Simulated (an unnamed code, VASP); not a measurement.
# CaF2 in VASP and in the unnamed code

```
Ca F
1.0
     0.00000    2.72212    2.72212
     2.72212    0.00000    2.72212
     2.72212    2.72212    0.00000
Ca F
1 2
Cartesian
  0.0000 0.0000 0.0000
  1.3611 1.3611 1.3611
  4.0832 4.0832 4.0832
```

Change from the starting cell: volume scaled by 0.99, PAW files.

Alike in both runs: task electric field gradients; functional PBEsol; k mesh 8 × 8 × 8; occupations fermi-dirac, width 0.02 eV; no spin polarisation.

|  | VASP | unnamed code |
| --- | --- | --- |
| version | VASP 6.6.1 | unnamed code |
| potentials or method | VASP PAW PBE potentials, release 64 (Ca_sv, F) | PAW with the unnamed code's default frozen-core files, scalar-relativistic |
| plane-wave cutoff (eV) | 520 | 420 |
| valence electrons in the cell | 24 | 24 |

|  | VASP | unnamed code | unnamed code less VASP |
| --- | --- | --- | --- |
| gap on the k mesh at the Fermi level (eV) | 7.15 | 7.17 | +0.023 |
| pressure (GPa) | -0.8 | -1.1 | -0.26 |

VASP's potentials were made for PBE, not for PBEsol.

Run times:

- unnamed code: 2.2 s of wall time on 1 thread of an Arm Neoverse V1, started by `dft run input.yaml --threads 1 --pin off --max-ram 6144MiB --backend cpu --events-out ev --progress --plain --runs-dir out`.

Each time is that of a single run on a shared host, so it is rough. A run may also have computed things that aren't shown. The unnamed code was a development build.
